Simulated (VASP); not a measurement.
# NbP (I4_1md) in VASP: a series of runs

NbP is run at these levels: PBE; tasks: single point.

Program: VASP 6.6.1. These are calculated values, not measurements. Logs are shortened: lines on timing, memory, paths and dates and some standing lists are left out, and cuts for length are marked.

## (1) The cell of the first run

It takes space group I4_1md (No. 109, tetragonal). Conventional cell: a = 3.365 Å, b = 3.365 Å, c = 11.535 Å, α = 90.00°, β = 90.00°, γ = 90.00°. Nb (site symmetry 2mm) has 6 P at 2.56 Å and 8 Nb at 3.34 to 3.36 Å within 3.4 Å. P (site symmetry 2mm) has 6 Nb at 2.56 Å and 8 P at 3.34 to 3.36 Å within 3.4 Å.

## (2) Single point, PBE (16.32 Å³/atom)

The input, INCAR:

```
SYSTEM = NbP
PREC = Accurate
ENCUT = 520
EDIFF = 1E-6
ISMEAR = 0
SIGMA = 0.05
LREAL = .FALSE.
LASPH = .TRUE.
NELM = 100
ALGO = Normal
ISIF = 2
LWAVE = .FALSE.
LCHARG = .FALSE.
GGA = PE
NBANDS = 26
```

The input, KPOINTS:

```
regular mesh
0
G
  14 14 14
  0 0 0
```

The input, POSCAR:

```
NbP
1.0
   -1.6823910757      1.6823910757      5.7676278767
    1.6823910757     -1.6823910757      5.7676278767
    1.6823910757      1.6823910757     -5.7676278767
Nb P
2 2
Direct
    0.4999051350      0.4999051350      0.0000000000
    0.2499051350      0.7499051350      0.5000000000
    0.0827234350      0.0827234350      0.0000000000
    0.8327234350      0.3327234350      0.5000000000
```

Potentials or basis: VASP PAW PBE potentials, release 64 (Nb_sv, P).

On the command line:

```console
$ cat potpaw_PBE.64/Nb_sv/POTCAR potpaw_PBE.64/P/POTCAR > POTCAR
$ mpirun -np 1 vasp_std > vasp.out
```

OUTCAR:

```text
SYSTEM = NbP
   PREC = Accurate
   ENCUT = 520
   EDIFF = 1E-6
   ISMEAR = 0
   LREAL = .FALSE.
   LASPH = .TRUE.
   NELM = 100
   ISIF = 2
   GGA = PE

 ion  position               nearest neighbor table
   1  0.500  0.500  0.000-   4 2.56   4 2.56   3 2.56   3 2.56   3 2.56   3 2.56
   2  0.250  0.750  0.500-   3 2.56   3 2.56   4 2.56   4 2.56   4 2.56   4 2.56
   3  0.083  0.083  0.000-   2 2.56   2 2.56   1 2.56   1 2.56   1 2.56   1 2.56
   4  0.833  0.333  0.500-   1 2.56   1 2.56   2 2.56   2 2.56   2 2.56   2 2.56

  LATTYP: Found a body centered tetragonal cell.
 ALAT       =     3.3647821514
 C/A-ratio  =     3.4282325673

  Lattice vectors:

 A1 = (  -1.6823910757,   1.6823910757,   5.7676278767)
 A2 = (   1.6823910757,  -1.6823910757,   5.7676278767)
 A3 = (   1.6823910757,   1.6823910757,  -5.7676278767)

Analysis of symmetry for initial positions (statically):
=====================================================================
 Subroutine PRICEL returns:
 Original cell was already a primitive cell.

 Routine SETGRP: Setting up the symmetry group for a
 body centered tetragonal supercell.

 Subroutine GETGRP returns: Found  8 space group operations
 (whereof  4 operations were pure point group operations)
 out of a pool of 16 trial point group operations.

The static configuration has the point symmetry C_2v.
 The point group associated with its full space group is C_4v.

Analysis of symmetry for dynamics (positions and initial velocities):
=====================================================================
 Subroutine PRICEL returns:
 Original cell was already a primitive cell.

 Routine SETGRP: Setting up the symmetry group for a
 body centered tetragonal supercell.

 Subroutine GETGRP returns: Found  8 space group operations
 (whereof  4 operations were pure point group operations)
 out of a pool of 16 trial point group operations.

The dynamic configuration has the point symmetry C_2v.
 The point group associated with its full space group is C_4v.

 Subroutine INISYM returns: Found  8 space group operations
 (whereof  4 operations are pure point group operations),
 and found     1 'primitive' translations

----------------------------------------------------------------------------------------

[... 93 lines left out ...]
   LASPH  =      T    aspherical Exc in radial PAW
   ENCUT  =  520.0 eV  38.22 Ry    6.18 a.u.  11.60 11.60 11.60*2*pi/ulx,y,z
   NELM   =    100;   NELMIN=  2; NELMDL= -5     # of ELM steps
   EDIFF  = 0.1E-05   stopping-criterion for ELM
   LREAL  =      F    real-space projection
   EDIFFG = 0.1E-04   stopping-criterion for IOM
   NSW    =      0    number of steps for IOM
   IBRION =     -1    ionic relax: 0-MD 1-quasi-New 2-CG
   NFREE  =      0    steps in history (QN), initial steepest desc. (CG)
   ISIF   =      2    stress and relaxation
   ISYM   =      2    0-nonsym 1-usesym 2-fastsym
   POTIM  = 0.5000    time-step for ionic-motion
   TEBEG  =    0.0;   TEEND  =   0.0 temperature during run
   PSTRESS=    0.0 pullay stress
   NELECT =      36.0000    total number of electrons
   NUPDOWN=      -1.0000    fix difference up-down
   EMIN   =  10.00;   EMAX   =-10.00  energy-range for DOS
   EFERMI =   0.00;   METHOD = LEGACY
   ISMEAR =     0;   SIGMA  =   0.05  broadening in eV -4-tet -1-fermi 0-gaus
   EFERMI_NEDOS =   21; number of points for ismear=-14 and -15
   IALGO  =     38    algorithm
   IMIX   =      4    mixing-type and parameters
     AMIX     =   0.40;   BMIX     =  1.00
     AMIX_MAG =   1.60;   BMIX_MAG =  1.00
  volume/ion in A,a.u.               =      16.32       110.17
  Fermi-wavevector in a.u.,A,eV,Ry     =   1.342369  2.536710 24.517084  1.801955
  Thomas-Fermi vector in A             =   2.470529
   LORBIT       =      0    0 simple, 1 ext, 2 COOP (PROOUT), +10 PAW based schemes
   GGA     = PE    functional components
   LHFCALC =     F    Hartree Fock is set to
   AEXX    =    0.0000 exact exchange contribution
   IVDW    =     0    specifies the selected vdW correction
   LEPSILON=     F    determine dielectric tensor
   LRPA    =     F    only Hartree local field effects (RPA)
 non-spin polarized calculation
 Gauss-broadening in eV      SIGMA  =   0.05
  energy-cutoff  :      520.00
  volume of cell :       65.30
 maximum number of plane-waves:      1776
   NGX = 23   NGY = 23   NGZ = 23

 number of electron      35.9999999 magnetization

 Free energy of the ion-electron system (eV)
  ---------------------------------------------------
  ext. energy  EPLUGINS =         0.00000000
  ---------------------------------------------------
  free energy    TOTEN  =       -35.30238511 eV

  energy without entropy =      -35.30182327  energy(sigma->0) =      -35.30210419

 E-fermi :  10.3870     XC(G=0): -11.9215

 val. band max:       10.3866870456   @ k =  -0.1429   0.3571   0.1429
 cond. band min:      10.3883167790   @ k =  -0.1429  -0.4286   0.1429
 fundamental gap:      0.0016297333
 Fermi energy:        10.3869505711

 k-point     1 :       0.0000    0.0000    0.0000
  band No.  band energies     occupation
      1     -44.6099      2.00000
      2     -44.5755      2.00000
      3     -20.8488      2.00000
      4     -20.6672      2.00000
      5     -20.6672      2.00000
      6     -20.5289      2.00000
[... 685 lines left out ...]
     25      15.0628      0.00000
     26      15.8215      0.00000

 [... further k-points ...]

------------------------ aborting loop because EDIFF is reached ----------------------------------------

  FORCE on cell =-STRESS in cart. coord.  units (eV):
  Direction    XX          YY          ZZ          XY          YZ          ZX
  --------------------------------------------------------------------------------------
  -------------------------------------------------------------------------------------
  Total       -1.6020559     -1.6020559     -1.5830601      0.0000000      0.0000000      0.0000000
  in kB      -39.3076535    -39.3076535    -38.8415762      0.0000000      0.0000000      0.0000000
  external PRESSURE =     -39.1522944 kB  Pullay stress =       0.0000000 kB

 VOLUME and BASIS-vectors are now :
 -----------------------------------------------------------------------------
  energy-cutoff  :      520.00
  volume of cell :       65.30
      direct lattice vectors                 reciprocal lattice vectors
    -1.682391076  1.682391076  5.767627877     0.000000000  0.297196061  0.086690752
     1.682391076 -1.682391076  5.767627877     0.297196061  0.000000000  0.086690752
     1.682391076  1.682391076 -5.767627877     0.297196061  0.297196061  0.000000000

 POSITION                                       TOTAL-FORCE (eV/Angst)
 -----------------------------------------------------------------------------------
      0.00000      0.00000      5.76653         0.000000      0.000000      0.000609
      1.68239      0.00000      2.88272        -0.000000     -0.000000      0.000609
      0.00000      0.00000      0.95424         0.000000      0.000000     -0.000609
      0.00000      1.68239      3.83805        -0.000000     -0.000000     -0.000609
 -----------------------------------------------------------------------------------
    total drift:                               -0.000000     -0.000000      0.000124

  FREE ENERGIE OF THE ION-ELECTRON SYSTEM (eV)
  ---------------------------------------------------
  free  energy   TOTEN  =       -35.3023851121 eV

  energy  without entropy=      -35.3018232697  energy(sigma->0) =      -35.30210419
```

OSZICAR:

```text
N       E                     dE             d eps       ncg     rms          rms(c)
DAV:   1     0.346897392404E+03    0.34690E+03   -0.19003E+04 12688   0.138E+03
DAV:   2    -0.819271194470E+01   -0.35509E+03   -0.34526E+03 15132   0.504E+02
DAV:   3    -0.359848864368E+02   -0.27792E+02   -0.27307E+02 23424   0.105E+02
DAV:   4    -0.376708454175E+02   -0.16860E+01   -0.16776E+01 19120   0.212E+01
DAV:   5    -0.377367072933E+02   -0.65862E-01   -0.65810E-01 22382   0.455E+00    0.125E+01
DAV:   6    -0.352884208362E+02    0.24483E+01   -0.86225E+00 19528   0.202E+01    0.456E+00
DAV:   7    -0.353044634756E+02   -0.16043E-01   -0.67248E-01 19104   0.446E+00    0.299E+00
DAV:   8    -0.353018499698E+02    0.26135E-02   -0.82501E-02 19768   0.188E+00    0.471E-01
DAV:   9    -0.353020050532E+02   -0.15508E-03   -0.77800E-03 20512   0.538E-01    0.324E-01
DAV:  10    -0.353024135595E+02   -0.40851E-03   -0.19830E-03 15474   0.413E-01    0.637E-02
DAV:  11    -0.353023903203E+02    0.23239E-04   -0.13253E-04 19830   0.964E-02    0.241E-02
DAV:  12    -0.353023874643E+02    0.28560E-05   -0.45556E-06 15618   0.213E-02    0.948E-03
DAV:  13    -0.353023852572E+02    0.22071E-05   -0.15974E-06 10788   0.129E-02    0.300E-03
DAV:  14    -0.353023851121E+02    0.14508E-06   -0.32537E-07  8458   0.723E-03
   1 F= -.35302385E+02 E0= -.35302104E+02  d E =-.561842E-03
```

It took 12 min on 1 thread of AMD EPYC 9R45 (Zen 5), shared host; peak memory 0.53 GiB.

What came out:

```
Free energy            : -35.3024 eV
Pressure               : -3.9 GPa
Band gap on the k mesh : zero (bands 18 and 19 overlap by 0.15 eV)
```

Caveat: the cell stands under tension.

## (3) Single point, PBE (16.65 Å³/atom)

This run uses another cell than the first one, of 16.65 Å³/atom.

The input, INCAR:

```
PREC     = Accurate       # precision mode
ENCUT    = 520            # plane-wave cutoff, eV
EDIFF    = 1E-7           # SCF threshold, eV
ISMEAR   = 0              # smearing method
SIGMA    = 0.05           # smearing width, eV
LREAL    = F              # projectors in reciprocal space
LASPH    = T              # aspherical terms in the spheres
NELM     = 80             # most SCF steps
ALGO     = Normal         # electronic algorithm
ISIF     = 2              # what is computed and relaxed
LWAVE    = F              # write WAVECAR
LCHARG   = T              # write CHGCAR
GGA      = PE             # functional
LELF     = T              # ELF
LVHAR    = T            
NBANDS   = 26             # bands
```

The input, KPOINTS:

```
regular mesh
0
Gamma
  14 14 14
```

The input, POSCAR:

```
NbP
1.0
   -1.6916078195      1.6916078195      5.8168108758
    1.6916078195     -1.6916078195      5.8168108758
    1.6916078195      1.6916078195     -5.8168108758
Nb P
2 2
Direct
    0.4998173994      0.4998173994      0.0000000000
    0.2498173994      0.7498173994      0.5000000000
    0.0828111706      0.0828111706      0.0000000000
    0.8328111706      0.3328111706      0.5000000000
```

Potentials or basis: VASP PAW PBE potentials, release 64 (Nb_sv, P).

On the command line:

```console
$ cat potpaw_PBE.64/Nb_sv/POTCAR potpaw_PBE.64/P/POTCAR > POTCAR
$ mpirun -np 1 vasp_std > vasp.out
```

Run time: 13 min. Hardware: 1 thread of AMD EPYC 9R45 (Zen 5), shared host; peak memory 0.54 GiB.

It converged, with:

* Free energy: -35.2589 eV
* Pressure: -7.1 GPa
* Band gap on the k mesh: zero (bands 18 and 19 overlap by 0.15 eV)

Levels at points of the mesh, in eV from the Fermi level:
| k point | band 14 | band 15 | band 16 | band 17 | band 18 | band 19 | band 20 | band 21 | band 22 | band 23 |
| --- | --- | --- | --- | --- | --- | --- | --- | --- | --- | --- |
| (0.00, 0.00, 0.00) | -2.19 | -2.05 | -1.66 | -1.35 | -1.35 | 0.80 | 1.51 | 2.51 | 2.99 | 2.99 |
| (0.50, 0.00, 0.00) | -3.11 | -2.25 | -1.86 | -1.45 | -0.17 | 0.07 | 1.24 | 2.30 | 2.49 | 3.09 |
| (0.50, 0.50, 0.00) | -4.53 | -2.83 | -2.83 | -0.44 | -0.44 | 2.80 | 2.80 | 2.89 | 2.89 | 3.78 |
| (0.50, 0.50, 0.50) | -2.63 | -2.54 | -2.54 | -0.57 | -0.57 | 1.13 | 1.13 | 2.16 | 2.16 | 3.34 |

Caveat: the cell stands under tension.

## (4) Single point, PBE (17.13 Å³/atom)

This run uses another cell than the first one, of 17.13 Å³/atom.

The input, INCAR:

```
  PREC = Accurate
  ENCUT = 520
  EDIFF = 1E-6
  ISMEAR = 0
  SIGMA = 0.05
  LREAL = F
  LASPH = T
  NELM = 100
  ALGO = Normal
  ISIF = 2
  LWAVE = F
  LCHARG = F
  GGA = PE
  NBANDS = 26
```

KPOINTS is that of step 3.

The input, POSCAR:

```
NbP
1.0
   -1.7052503694      1.7052503694      5.8892290484
    1.7052503694     -1.7052503694      5.8892290484
    1.7052503694      1.7052503694     -5.8892290484
Nb P
2 2
Direct
    0.4997047014      0.4997047014      0.0000000000
    0.2497047014      0.7497047014      0.5000000000
    0.0829238686      0.0829238686      0.0000000000
    0.8329238686      0.3329238686      0.5000000000
```

On the command line:

```console
$ cat potpaw_PBE.64/Nb_sv/POTCAR potpaw_PBE.64/P/POTCAR > POTCAR
$ mpirun -np 1 vasp_std > vasp.out
```

It took 12 min on 1 thread of Intel Xeon Platinum 8259CL at 2.50GHz (Skylake/Cascade Lake), shared host; peak memory 0.58 GiB.

The run converged. Its results:

| Property | Result |
| --- | --- |
| Free energy | -35.1494 eV |
| Pressure | -11.2 GPa |
| Largest force | 0.004 eV/Å |
| Band gap on the k mesh | zero (bands 18 and 19 overlap by 0.15 eV) |

Forces in eV/Å, atoms in the order of the input:
```
Nb   0.000  0.000  0.004
Nb   0.000  0.000  0.004
P    0.000  0.000 -0.004
P    0.000  0.000 -0.004
```

Levels at points of the mesh, in eV from the Fermi level:
```tsv
k point	band 15	band 16	band 17	band 18	band 19	band 20	band 21	band 22
(0.00, 0.00, 0.00)	-1.99	-1.63	-1.34	-1.34	0.78	1.44	2.39	2.88
(0.50, 0.00, 0.00)	-2.20	-1.85	-1.41	-0.20	0.08	1.19	2.19	2.39
(0.50, 0.50, 0.00)	-2.80	-2.80	-0.43	-0.43	2.68	2.68	2.76	2.76
(0.50, 0.50, 0.50)	-2.44	-2.44	-0.59	-0.59	1.10	1.10	2.06	2.06
```

Caveat: the cell stands under tension.

## (5) Single point, PBE (17.61 Å³/atom)

This run uses another cell than the first one, of 17.61 Å³/atom.

The input, INCAR:

```
SYSTEM = NbP
PREC = Accurate
ENCUT = 520
EDIFF = 1E-6
ISMEAR = 0
SIGMA = 0.05
LREAL = .FALSE.
LASPH = .TRUE.
NELM = 80
ALGO = Normal
ISIF = 2
LWAVE = .FALSE.
LCHARG = .TRUE.
GGA = PE
LELF = .TRUE.
LVHAR = .TRUE.
NBANDS = 26
```

The input, KPOINTS:

```
regular mesh
0
G
  14 14 14
  0 0 0
```

The input, POSCAR:

```
NbP
1.0
   -1.7186272604      1.7186272604      5.9604666889
    1.7186272604     -1.7186272604      5.9604666889
    1.7186272604      1.7186272604     -5.9604666889
Nb P
2 2
Direct
    0.4996207962      0.4996207962      0.0000000000
    0.2496207962      0.7496207962      0.5000000000
    0.0830077738      0.0830077738      0.0000000000
    0.8330077738      0.3330077738      0.5000000000
```

On the command line:

```console
$ cat potpaw_PBE.64/Nb_sv/POTCAR potpaw_PBE.64/P/POTCAR > POTCAR
$ mpirun -np 1 vasp_std > vasp.out
```

It took 13 min on 1 thread of Intel Xeon Platinum 8259CL at 2.50GHz (Skylake/Cascade Lake), shared host; peak memory 0.58 GiB.

Results (log left out):

```
Free energy            : -34.9938 eV
Pressure               : -14.8 GPa
Largest force          : 0.005 eV/Å
Band gap on the k mesh : zero (bands 18 and 19 overlap by 0.15 eV)
```

Forces on the atoms (eV/Å):
```
Nb   0.000  0.000  0.005
Nb   0.000  0.000  0.005
P    0.000  0.000 -0.005
P    0.000  0.000 -0.005
```

Levels at points of the mesh, in eV from the Fermi level:
```csv
k point,band 14,band 15,band 16,band 17,band 18,band 19,band 20,band 21,band 22,band 23
"(0.00, 0.00, 0.00)",-2.11,-1.92,-1.59,-1.32,-1.32,0.77,1.39,2.29,2.78,2.78
"(0.50, 0.00, 0.00)",-2.94,-2.14,-1.84,-1.37,-0.23,0.08,1.14,2.09,2.30,2.84
"(0.50, 0.50, 0.00)",-4.36,-2.78,-2.78,-0.42,-0.42,2.57,2.57,2.65,2.65,3.40
"(0.50, 0.50, 0.50)",-2.50,-2.35,-2.35,-0.60,-0.60,1.06,1.06,1.96,1.96,2.99
```

Caveat: the cell stands under tension.

## (6) Single point, PBE

This run uses another cell than the first one, of 16.00 Å³/atom.

The input, INCAR:

```
SYSTEM = NbP
PREC = Accurate ; ENCUT = 520
EDIFF = 1E-7 ; ISMEAR = -5
SIGMA = 0.1 ; LREAL = .FALSE.
LASPH = .TRUE. ; NELM = 100
ALGO = Normal ; ISIF = 2
LWAVE = .FALSE. ; LCHARG = .FALSE.
GGA = PE ; NBANDS = 26
```

The input, KPOINTS:

```
Automatic mesh
0
G
  14 14 14
  0 0 0
```

The input, POSCAR:

```
NbP
1.0
   -1.6731146522      1.6731146522      5.7174130330
    1.6731146522     -1.6731146522      5.7174130330
    1.6731146522      1.6731146522     -5.7174130330
Nb P
2 2
Direct
    0.5000094769      0.5000094769      0.0000000000
    0.2500094769      0.7500094769      0.5000000000
    0.0826190931      0.0826190931      0.0000000000
    0.8326190931      0.3326190931      0.5000000000
```

Potentials or basis: VASP PAW PBE potentials, release 64 (Nb_sv, P).

On the command line:

```console
$ cat potpaw_PBE.64/Nb_sv/POTCAR potpaw_PBE.64/P/POTCAR > POTCAR
$ mpirun -np 1 vasp_std > vasp.out
```

Run time: 14 min. Hardware: 1 thread of Intel Xeon Platinum 8259CL at 2.50GHz (Skylake/Cascade Lake), shared host; peak memory 0.56 GiB.

The run converged. Its results:

```
Free energy            : -35.3187 eV
Pressure               : -0.4 GPa
Largest force          : 0.009 eV/Å
Band gap on the k mesh : zero (bands 18 and 19 overlap by 0.15 eV)
```

Forces on the atoms (eV/Å):
```
Nb   0.000  0.000  0.009
Nb   0.000  0.000  0.009
P    0.000  0.000 -0.009
P    0.000  0.000 -0.009
```

Stress tensor (GPa, compression positive):
```
-0.41  0.00  0.00
 0.00 -0.41  0.00
 0.00  0.00 -0.30
```

Levels at points of the mesh, in eV from the Fermi level:
| k point | band 14 | band 15 | band 16 | band 17 | band 18 | band 19 | band 20 | band 21 | band 22 | band 23 |
| --- | --- | --- | --- | --- | --- | --- | --- | --- | --- | --- |
| (0.00, 0.00, 0.00) | -2.26 | -2.16 | -1.73 | -1.38 | -1.38 | 0.80 | 1.58 | 2.66 | 3.12 | 3.12 |
| (0.50, 0.00, 0.00) | -3.25 | -2.35 | -1.88 | -1.53 | -0.13 | 0.05 | 1.30 | 2.45 | 2.62 | 3.26 |
| (0.50, 0.50, 0.00) | -4.66 | -2.86 | -2.86 | -0.45 | -0.45 | 2.95 | 2.95 | 3.06 | 3.06 | 4.04 |
| (0.50, 0.50, 0.50) | -2.73 | -2.69 | -2.69 | -0.55 | -0.55 | 1.17 | 1.17 | 2.30 | 2.30 | 3.58 |

Caveat: tetrahedron occupations give inexact forces and stress in metals.

## (7) The runs side by side

| cell | smearing | gap on the mesh (eV) | pressure (GPa) | largest force (eV/Å) |
| --- | --- | --- | --- | --- |
| a = 6.239 Å, angles 148.7, 148.7, 44.8°, 4 atoms, atomic positions A | gaussian 0.05 eV | none | -3.9 | - |
| a = 6.290 Å, angles 148.8, 148.8, 44.7°, 4 atoms, atomic positions B | gaussian 0.05 eV | none | -7.1 | - |
| a = 6.364 Å, angles 148.9, 148.9, 44.5°, 4 atoms, atomic positions C | gaussian 0.05 eV | none | -11.2 | - |
| a = 6.437 Å, angles 149.0, 149.0, 44.4°, 4 atoms, atomic positions D | gaussian 0.05 eV | none | -14.8 | 0.01 |
| a = 6.188 Å, angles 148.6, 148.6, 45.0°, 4 atoms, atomic positions E | tetrahedron | none | -0.4 | 0.01 |

Alike in all rows: task single point; level PBE; potentials or basis VASP PAW PBE potentials, release 64 (Nb_sv, P); no spin polarisation; k mesh 14 × 14 × 14; cutoff (eV) 520.

Caveats: the cell stands under tension (at least some runs); tetrahedron occupations give inexact forces and stress in metals (at least some runs).

Absolute energies hang on the potentials; compare differences alone.

The gap in the log of VASP goes by the Fermi energy; the results here count the filled bands.